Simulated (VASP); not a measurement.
Set up this calculation in VASP 6.6.1, as the native input.

| Item | Value |
| --- | --- |
| Task | single point |
| Functional | LDA |
| Potentials or basis | VASP PAW LDA potentials, release 64 (Zr_sv) |
| Cutoff | 520 eV |
| k mesh | 12 × 12 × 8 |
| Occupations | fermi-dirac, width 0.15 eV |
| Spin | no spin polarisation |
| Dipole correction | no |
| Further INCAR settings | ALGO = Normal; EDIFF = 1e-06; NBANDS = 19 |

The structure of Zr lies in POSCAR:

```
Zr
1.0
    3.1421410853      0.0000000028      0.0000000000
   -1.5710705451      2.7211740008      0.0000000000
    0.0000000000      0.0000000000      5.1064744031
Zr
2
Direct
    0.3333333333      0.6666666667      0.2500000000
    0.6666666667      0.3333333333      0.7500000000
```

These files were run (other wordings do the same):

INCAR

```
PREC = Accurate
ENCUT = 520
EDIFF = 1E-6
ISMEAR = -1
SIGMA = 0.15
LREAL = F
LASPH = T
NELM = 60
ALGO = Normal
ISIF = 2
LWAVE = F
LCHARG = F
NBANDS = 19
```

KPOINTS

```
regular mesh
0
Gamma
  12 12 8
```

Potentials or basis: VASP PAW LDA potentials, release 64 (Zr_sv).

Command:

```sh
$ cat potpaw_LDA.64/Zr_sv/POTCAR > POTCAR
$ mpirun -np 1 vasp_std > vasp.out
```

It gave:

| Item | Value |
| --- | --- |
| Pressure | 0.0 GPa |
| Band gap on the k mesh | zero (bands 12 and 13 overlap by 1.15 eV) |

It took 23 s on 1 thread of Intel(R) Xeon(R) 6975P-C (Granite Rapids), with other jobs on the host, peak memory 0.18 GiB.
